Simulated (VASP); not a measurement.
Ge, 2 atoms in the cell. The structure is orthorhombic, space group Cmcm (No. 63). Conventional cell: a = 2.976 Å, b = 5.189 Å, c = 4.728 Å, α = 90.00°, β = 90.00°, γ = 90.00°. Within 3.9 Å of Ge (site symmetry m2m) lie 12 Ge at 2.92 to 2.99 Å. This isn't the form of Ge at room conditions, which is diamond.

| Property | Result |
| --- | --- |
| Program | VASP 6.6.1 |
| Task | single point |
| Functional | PBEsol |
| Potentials or basis | VASP PAW PBE potentials, release 64 (Ge_d) |
| Cutoff | 520 eV |
| k mesh | 12 × 12 × 7 |
| Occupations | fermi-dirac, width 0.15 eV |
| Spin | no spin polarisation |
| Dipole correction | no |
| k mesh for the DOS | 18 × 18 × 11 |
| Occupations for the DOS | tetrahedron |
| Further INCAR settings | ALGO = Normal; EDIFF = 1e-07; NBANDS = 21 |

Potentials or basis: VASP PAW PBE potentials, release 64 (Ge_d).

Launch:

```bash
$ cat potpaw_PBE.64/Ge_d/POTCAR > POTCAR
$ cp INCAR.step1 INCAR
$ cp KPOINTS.step1 KPOINTS
$ mpirun -np 1 vasp_std > vasp.out
$ cp INCAR.step2 INCAR
$ cp KPOINTS.step2 KPOINTS
$ mpirun -np 1 vasp_std > vasp.out
```

Hardware: 1 thread of Oxide Virtual Turin-like Processor, with other jobs on the host.

Question: How long does it take, and how much memory?

Answer: Run time: 9.1 min on 1 thread of Oxide Virtual Turin-like Processor, with other jobs on the host, peak memory 0.38 GiB. Counts: k points 546.
